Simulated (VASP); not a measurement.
# Cd in VASP: notebook

Runs on Cd. Level: PBE. Tasks: relaxation of cell and atoms, single point.

Everything below comes from runs of VASP 6.6.1. Logs are shortened: lines on timing, memory, paths and dates and some standing lists are left out, and cuts for length are marked.

### Step 1. The cell of the first run

Symmetry: P6_3/mmc, No. 194, hexagonal system. The conventional cell has a = 2.925 Å, b = 2.925 Å, c = 4.738 Å, α = 90.00°, β = 90.00°, γ = 120.00°. Within 3.8 Å of Cd (site symmetry -6m2) lie 12 Cd at 2.91 to 2.92 Å.

### Step 2. Relaxation of cell and atoms, PBE

INCAR reads:

```
PREC = Accurate
ENCUT = 600
EDIFF = 1E-7
ISMEAR = -1
SIGMA = 0.05
LREAL = F
LASPH = T
NELM = 80
ALGO = Normal
ISIF = 3
LWAVE = F
LCHARG = F
GGA = PE
IBRION = 2
NSW = 100
EDIFFG = -0.005
```

KPOINTS reads:

```
Automatic mesh
0
Gamma
  14 14 8
```

POSCAR reads:

```
Cd
1.0
    2.9249215110      0.0000000000      0.0000000000
   -1.4624607555      2.5330563326      0.0000000000
    0.0000000000      0.0000000000      4.7383728478
Cd
2
Direct
    0.3333333333      0.6666666667      0.2500000000
    0.6666666667      0.3333333333      0.7500000000
```

Potentials or basis: VASP PAW PBE potentials, release 64 (Cd).

Run with:

```console
> cat potpaw_PBE.64/Cd/POTCAR > POTCAR
> mpirun -np 1 vasp_std > vasp.out
```

OUTCAR:

```text
PREC = Accurate
   ENCUT = 600
   EDIFF = 1E-7
   ISMEAR = -1
   LREAL = F
   LASPH = T
   NELM = 80
   ISIF = 3
   GGA = PE
   IBRION = 2
   NSW = 100
   EDIFFG = -0.005

 ion  position               nearest neighbor table
   1  0.333  0.667  0.250-   2 2.91   2 2.91   2 2.91   2 2.91   2 2.91   2 2.91
   2  0.667  0.333  0.750-   1 2.91   1 2.91   1 2.91   1 2.91   1 2.91   1 2.91

  LATTYP: Found a hexagonal cell.
 ALAT       =     2.9249215110
 C/A-ratio  =     1.6200000000

  Lattice vectors:

 A1 = (   2.9249215110,   0.0000000000,   0.0000000000)
 A2 = (  -1.4624607555,   2.5330563326,   0.0000000000)
 A3 = (   0.0000000000,   0.0000000000,   4.7383728478)

Analysis of symmetry for initial positions (statically):
=====================================================================
 Subroutine PRICEL returns:
 Original cell was already a primitive cell.

 Routine SETGRP: Setting up the symmetry group for a
 hexagonal supercell.

 Subroutine GETGRP returns: Found 24 space group operations
 (whereof 12 operations were pure point group operations)
 out of a pool of 24 trial point group operations.

The static configuration has the point symmetry D_3d.
 The point group associated with its full space group is D_6h.

Analysis of symmetry for dynamics (positions and initial velocities):
=====================================================================
 Subroutine PRICEL returns:
 Original cell was already a primitive cell.

 Routine SETGRP: Setting up the symmetry group for a
 hexagonal supercell.

 Subroutine GETGRP returns: Found 24 space group operations
 (whereof 12 operations were pure point group operations)
 out of a pool of 24 trial point group operations.

The dynamic configuration has the point symmetry D_3d.
 The point group associated with its full space group is D_6h.

 Subroutine INISYM returns: Found 24 space group operations
 (whereof 12 operations are pure point group operations),
 and found     1 'primitive' translations

----------------------------------------------------------------------------------------

                                     Primitive cell

  volume of cell :      35.1066

  direct lattice vectors                    reciprocal lattice vectors
     2.924921511  0.000000000  0.000000000     0.341889516  0.197390004  0.000000000
    -1.462460755  2.533056333  0.000000000     0.000000000  0.394780008  0.000000000
     0.000000000  0.000000000  4.738372848     0.000000000  0.000000000  0.211042911

  length of vectors
     2.924921511  2.924921511  4.738372848     0.394780008  0.394780008  0.211042911

  position of ions in fractional coordinates (direct lattice)
     0.333333333  0.666666667  0.250000000
     0.666666667  0.333333333  0.750000000

  ion indices of the primitive-cell ions
   primitive index   ion index
                 1           1
                 2           2

----------------------------------------------------------------------------------------

 KPOINTS: Automatic mesh

Automatic generation of k-mesh.
 Grid dimensions read from file:
 generate k-points for:   14   14    8

 Generating k-lattice:

  Cartesian coordinates                     Fractional coordinates (reciprocal lattice)
     0.024420680  0.014099286  0.000000000     0.071428571  0.000000000  0.000000000
     0.000000000  0.028198572  0.000000000     0.000000000  0.071428571  0.000000000
     0.000000000  0.000000000  0.026380364     0.000000000  0.000000000  0.125000000

  Length of vectors
     0.028198572  0.028198572  0.026380364

  Shift w.r.t. Gamma in fractional coordinates (k-lattice)
     0.000000000  0.000000000  0.000000000

 Subroutine IBZKPT returns following result:
 ===========================================

 Found    120 irreducible k-points:

 Following reciprocal coordinates:
            Coordinates               Weight
  0.000000  0.000000  0.000000      1.000000
  0.071429  0.000000  0.000000      6.000000
  0.142857  0.000000  0.000000      6.000000
  0.214286  0.000000  0.000000      6.000000
  0.285714  0.000000  0.000000      6.000000
  0.357143  0.000000  0.000000      6.000000
[... 16 lines left out ...]
  0.285714  0.285714  0.000000      6.000000
  0.357143  0.285714  0.000000      6.000000
 [... further k-points ...]
   k-points           NKPTS =    120   k-points in BZ     NKDIM =    120   number of bands    NBANDS=     16
   number of dos      NEDOS =    301   number of ions     NIONS =      2
   total plane-waves  NPLWV =  23040
   dimension x,y,z NGX =    24 NGY =   24 NGZ =   40
   dimension x,y,z NGXF=    48 NGYF=   48 NGZF=   80
   ions per type =               2
   NGX,Y,Z   is equivalent  to a cutoff of  13.64, 13.64, 14.03 a.u.
   NGXF,Y,Z  is equivalent  to a cutoff of  27.28, 27.28, 28.07 a.u.
 SYSTEM =  unknown system
   PREC   = accura    normal or accurate (medium, high low for compatibility)
   ISTART =      0    job   : 0-new  1-cont  2-samecut
   ICHARG =      2    charge: 1-file 2-atom 10-const
   ISPIN  =      1    spin polarized calculation?
   LNONCOLLINEAR =      F non collinear calculations
   LSORBIT =      F    spin-orbit coupling
   LASPH  =      T    aspherical Exc in radial PAW
   ENCUT  =  600.0 eV  44.10 Ry    6.64 a.u.   5.84  5.84  9.46*2*pi/ulx,y,z
   NELM   =     80;   NELMIN=  2; NELMDL= -5     # of ELM steps
   EDIFF  = 0.1E-06   stopping-criterion for ELM
   LREAL  =      F    real-space projection
   EDIFFG = -.5E-02   stopping-criterion for IOM
   NSW    =    100    number of steps for IOM
   IBRION =      2    ionic relax: 0-MD 1-quasi-New 2-CG
   NFREE  =      1    steps in history (QN), initial steepest desc. (CG)
   ISIF   =      3    stress and relaxation
   ISYM   =      2    0-nonsym 1-usesym 2-fastsym
   POTIM  = 0.5000    time-step for ionic-motion
   TEBEG  =    0.0;   TEEND  =   0.0 temperature during run
   PSTRESS=    0.0 pullay stress
   NELECT =      24.0000    total number of electrons
   NUPDOWN=      -1.0000    fix difference up-down
   EMIN   =  10.00;   EMAX   =-10.00  energy-range for DOS
   EFERMI =   0.00;   METHOD = LEGACY
   ISMEAR =    -1;   SIGMA  =   0.05  broadening in eV -4-tet -1-fermi 0-gaus
   EFERMI_NEDOS =   21; number of points for ismear=-14 and -15
   IALGO  =     38    algorithm
   IMIX   =      4    mixing-type and parameters
     AMIX     =   0.40;   BMIX     =  1.00
     AMIX_MAG =   1.60;   BMIX_MAG =  1.00
  volume/ion in A,a.u.               =      17.55       118.46
  Fermi-wavevector in a.u.,A,eV,Ry     =   1.442168  2.725302 28.298052  2.079848
  Thomas-Fermi vector in A             =   2.560718
   LORBIT       =      0    0 simple, 1 ext, 2 COOP (PROOUT), +10 PAW based schemes
   GGA     = PE    functional components
   LHFCALC =     F    Hartree Fock is set to
   AEXX    =    0.0000 exact exchange contribution
   IVDW    =     0    specifies the selected vdW correction
   LEPSILON=     F    determine dielectric tensor
   LRPA    =     F    only Hartree local field effects (RPA)
 conjugate gradient relaxation of ions
 non-spin polarized calculation
  energy-cutoff  :      600.00
  volume of cell :       35.11
 maximum number of plane-waves:      1187
 NGX is ok and might be reduce to    24

--------------------------------------- Ionic step        1  -------------------------------------------

 number of electron      24.0000014 magnetization

 Free energy of the ion-electron system (eV)
  ---------------------------------------------------
  ext. energy  EPLUGINS =         0.00000000
  ---------------------------------------------------
  free energy    TOTEN  =        -0.90856900 eV

  energy without entropy =       -0.90412069  energy(sigma->0) =       -0.90634484

------------------------ aborting loop because EDIFF is reached ----------------------------------------

  FORCE on cell =-STRESS in cart. coord.  units (eV):
  Direction    XX          YY          ZZ          XY          YZ          ZX
  --------------------------------------------------------------------------------------
  -------------------------------------------------------------------------------------
  Total        4.9751041      4.9751041      5.4664864      0.0000000     -0.0000000      0.0000000
  in kB      227.0515428    227.0515428    249.4770248      0.0000000     -0.0000000      0.0000000
  external PRESSURE =     234.5267035 kB  Pullay stress =       0.0000000 kB
[... 89 lines left out ...]
  FREE ENERGIE OF THE ION-ELECTRON SYSTEM (eV)
  ---------------------------------------------------
  free  energy   TOTEN  =        -1.4699469689 eV

  energy  without entropy=       -1.4644757673  energy(sigma->0) =       -1.46721137

[... ionic steps 4 to 9 ...]

--------------------------------------- Ionic step       10  -------------------------------------------

 number of electron      24.0000001 magnetization

------------------------ aborting loop because EDIFF is reached ----------------------------------------

  FORCE on cell =-STRESS in cart. coord.  units (eV):
  Direction    XX          YY          ZZ          XY          YZ          ZX
  --------------------------------------------------------------------------------------
  -------------------------------------------------------------------------------------
  Total        0.1143521      0.1143521      0.1066379     -0.0000000      0.0000000      0.0000000
  in kB        4.0676789      4.0676789      3.7932708     -0.0000000      0.0000000      0.0000000
  external PRESSURE =       3.9762095 kB  Pullay stress =       0.0000000 kB
[... 57 lines left out ...]
  energy  without entropy=       -1.4791284657  energy(sigma->0) =       -1.48179006

--------------------------------------- Ionic step       12  -------------------------------------------

 number of electron      24.0000008 magnetization

 Free energy of the ion-electron system (eV)
  ---------------------------------------------------
  ext. energy  EPLUGINS =         0.00000000
  ---------------------------------------------------
  free energy    TOTEN  =        -1.48563344 eV

  energy without entropy =       -1.48054626  energy(sigma->0) =       -1.48308985

 E-fermi :   2.6061     XC(G=0): -10.7706

 val. band max:        2.5990335631   @ k =   0.4286   0.0714   0.3750
 cond. band min:       2.6360647712   @ k =   0.2143   0.2143   0.0000
 fundamental gap:      0.0370312082
 Fermi energy:         2.6060917850

 k-point     1 :       0.0000    0.0000    0.0000
  band No.  band energies     occupation
      1      -7.0008      2.00000
      2      -6.7069      2.00000
      3      -6.4845      2.00000
      4      -6.4845      2.00000
      5      -6.4278      2.00000
      6      -6.4278      2.00000
[... 8 lines left out ...]
     15      16.1553      0.00000
     16      16.1553      0.00000
[... 420 lines left out ...]
  band No.  band energies     occupation
      1      -6.7959      2.00000
      2      -6.5863      2.00000
      3      -6.4801      2.00000
      4      -6.4367      2.00000
      5      -6.4020      2.00000
      6      -6.3019      2.00000
[... 8 lines left out ...]
     15       6.9368      0.00000
     16       7.2729      0.00000

 [... further k-points ...]

------------------------ aborting loop because EDIFF is reached ----------------------------------------

  FORCE on cell =-STRESS in cart. coord.  units (eV):
  Direction    XX          YY          ZZ          XY          YZ          ZX
  --------------------------------------------------------------------------------------
  -------------------------------------------------------------------------------------
  Total        0.0040239      0.0040239     -0.0044303      0.0000000     -0.0000000      0.0000000
  in kB        0.1418063      0.1418063     -0.1561262      0.0000000     -0.0000000      0.0000000
  external PRESSURE =       0.0424954 kB  Pullay stress =       0.0000000 kB
[... 17 lines left out ...]
  FREE ENERGIE OF THE ION-ELECTRON SYSTEM (eV)
  ---------------------------------------------------
  free  energy   TOTEN  =        -1.4856334436 eV

  energy  without entropy=       -1.4805462590  energy(sigma->0) =       -1.48308985

 reached required accuracy - stopping structural energy minimisation
```

It took 3 min on 1 thread of Intel Xeon 6975P-C (Granite Rapids), shared host; peak memory 0.21 GiB.

What came out:

```
Free energy                           : -1.4856 eV
Relaxed volume                        : 22.73 Å³/atom
Relaxed cell                          : a = 3.079 Å, b = 3.079 Å, c = 5.536 Å, α = 90.00°, β = 90.00°, γ = 120.00°
Space group after relaxing (to 0.1 Å) : P6_3/mmc (No. 194)
Energy gained by relaxing             : 288.5 meV/atom
Ionic steps                           : 12
Pressure after relaxing               : 0.0 GPa
Band gap on the k mesh                : zero (bands 12 and 13 overlap by 3.72 eV)
```

The path:
```csv
step,energy change (eV),largest force (eV/Å),pressure (GPa),volume (Å³)
1,0.0000,0.0000,23.45,35.11
2,-0.5157,0.0000,-3.00,49.84
3,-0.5614,0.0000,0.33,45.00
4,-0.5618,0.0000,-0.10,45.46
5,-0.5617,0.0000,0.10,45.24
6,-0.5638,0.0000,0.11,45.23
7,-0.5695,0.0000,0.12,45.20
8,-0.5761,0.0000,0.30,45.08
9,-0.5764,0.0000,0.47,45.02
10,-0.5766,0.0000,0.40,45.04
11,-0.5759,0.0000,-0.58,46.12
12,-0.5771,0.0000,0.00,45.46
```

Final structure:
```
Cd
1.0
     3.07944    0.00000    0.00000
    -1.53972    2.66687    0.00000
     0.00000    0.00000    5.53596
Cd
2
Direct
  0.33333 0.66667 0.25000
  0.66667 0.33333 0.75000
```

Levels at points of the mesh, in eV from the Fermi level:
| k point | band 10 | band 11 | band 12 | band 13 | band 14 | band 15 |
| --- | --- | --- | --- | --- | --- | --- |
| (0.00, 0.00, 0.00) | -8.42 | -8.42 | -2.63 | -2.54 | 11.52 | 13.55 |
| (0.50, 0.00, 0.00) | -8.21 | -2.33 | -2.05 | 2.16 | 3.00 | 3.11 |
| (0.00, 0.00, 0.50) | -8.54 | -7.02 | -7.02 | 4.34 | 4.34 | 14.14 |
| (0.50, 0.00, 0.50) | -8.22 | -1.45 | -1.45 | -0.18 | -0.18 | 8.36 |

Caveat: the volume moved by over 15 % at a fixed basis, so the end points are rough.

### Step 3. Single point, PBE (xy shear strain of -1.5 %)

INCAR reads:

```
PREC = Accurate ; ENCUT = 520
EDIFF = 1E-6 ; ISMEAR = -1
SIGMA = 0.05 ; LREAL = F
LASPH = T ; NELM = 60
ALGO = Normal ; ISIF = 2
LWAVE = F ; LCHARG = F
GGA = PE ; NBANDS = 19
```

KPOINTS is that of step 2.

POSCAR reads:

```
Cd
1.0
    3.0615656364     -0.0229617423      0.0000000000
   -1.5506682704      2.6628744877      0.0000000000
    0.0000000000      0.0000000000      5.5917793960
Cd
2
Direct
    0.3333333333      0.6666666667      0.2500000000
    0.6666666667      0.3333333333      0.7500000000
```

Potentials or basis: VASP PAW PBE potentials, release 64 (Cd).

Run with:

```console
> cat potpaw_PBE.64/Cd/POTCAR > POTCAR
> mpirun -np 1 vasp_std > vasp.out
```

Run time: 93 s. Hardware: 1 thread of Intel Xeon 6975P-C (Granite Rapids), shared host; peak memory 0.43 GiB.

It converged, with:

```yaml
Free_energy: -1.4904 eV
Pressure: 0.3 GPa
Largest_force: 0.010 eV/Å
Band_gap_on_the_k_mesh: zero (bands 12 and 13 overlap by 3.82 eV)
```

Forces on the atoms (eV/Å):
```
Cd  -0.010  0.001  0.000
Cd   0.010 -0.001  0.000
```

Stress tensor (GPa, compression positive):
```
0.40 0.14 0.00
0.14 0.30 0.00
0.00 0.00 0.15
```

Levels at points of the mesh, in eV from the Fermi level:
```tsv
k point	band 10	band 11	band 12	band 13	band 14	band 15
(0.00, 0.00, 0.00)	-8.44	-8.43	-2.72	-2.71	11.10	13.58
(0.50, 0.00, 0.00)	-8.20	-2.24	-1.89	2.13	3.08	3.14
(0.00, 0.50, 0.00)	-8.21	-2.29	-1.98	2.06	2.99	3.04
(0.50, 0.50, 0.00)	-8.21	-2.35	-2.07	2.00	2.91	2.95
(0.00, 0.00, 0.50)	-8.54	-7.06	-7.06	4.08	4.08	14.19
(0.50, 0.00, 0.50)	-8.21	-1.38	-1.38	-0.03	-0.03	8.26
(0.00, 0.50, 0.50)	-8.22	-1.44	-1.44	-0.13	-0.13	8.19
(0.50, 0.50, 0.50)	-8.22	-1.50	-1.50	-0.24	-0.24	8.12
```

Caveat: the cell differs from its parent crystal (xy shear strain of -1.5 %).

The gap in the log of VASP goes by the Fermi energy; the results here count the filled bands.